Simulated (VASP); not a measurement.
A run of VASP 6.6.1 is set up as follows.

The input INCAR:

```
PREC = Accurate
ENCUT = 520
EDIFF = 1E-6
ISMEAR = 0
SIGMA = 0.05
LREAL = F
LASPH = T
NELM = 80
ALGO = Normal
ISIF = 2
LWAVE = F
LCHARG = F
LDIPOL = T
IDIPOL = 3
DIPOL = 0.5 0.5 0.383
GGA = PE
IVDW = 12
NBANDS = 18
```

File KPOINTS:

```
regular mesh
0
Gamma
  9 9 1
```

The input POSCAR:

```
As
1.0
    3.5716242768      0.0000000000      0.0000000000
   -1.7858121384      3.0931173565      0.0000000000
    0.0000000000      0.0000000000     20.2951239260
As
4
Direct
    0.3333333333      0.6666666667      0.2217281361
    0.6666666667      0.3333333333      0.2905886435
    0.6666666667      0.5000000000      0.4744306734
    0.3333333333      0.8333333333      0.5432912502
```

Potentials or basis: VASP PAW PBE potentials, release 64 (As).

Command:

```sh
$ cat potpaw_PBE.64/As/POTCAR > POTCAR
$ mpirun -np 1 vasp_std > vasp.out
```

Question: Estimate the largest force.

Answer: 0.095 eV/Å.

Question: Estimate the dispersion energy per atom.

Answer: -0.257 eV.

Forces in eV/Å, atoms in the order of the input:
```
As   0.005 -0.010 -0.092
As   0.013 -0.021  0.091
As  -0.012  0.022 -0.091
As  -0.006  0.009  0.092
```

Caveat: the cell differs from its parent crystal (layers slid over each other, then relaxed in part).

Timing: the PBE+D3(BJ) single point behind this (4 atoms in its input) needed 4.4 min of wall time on one MPI rank of Intel Xeon 8259CL. The host was shared with other jobs, which can slow a run.
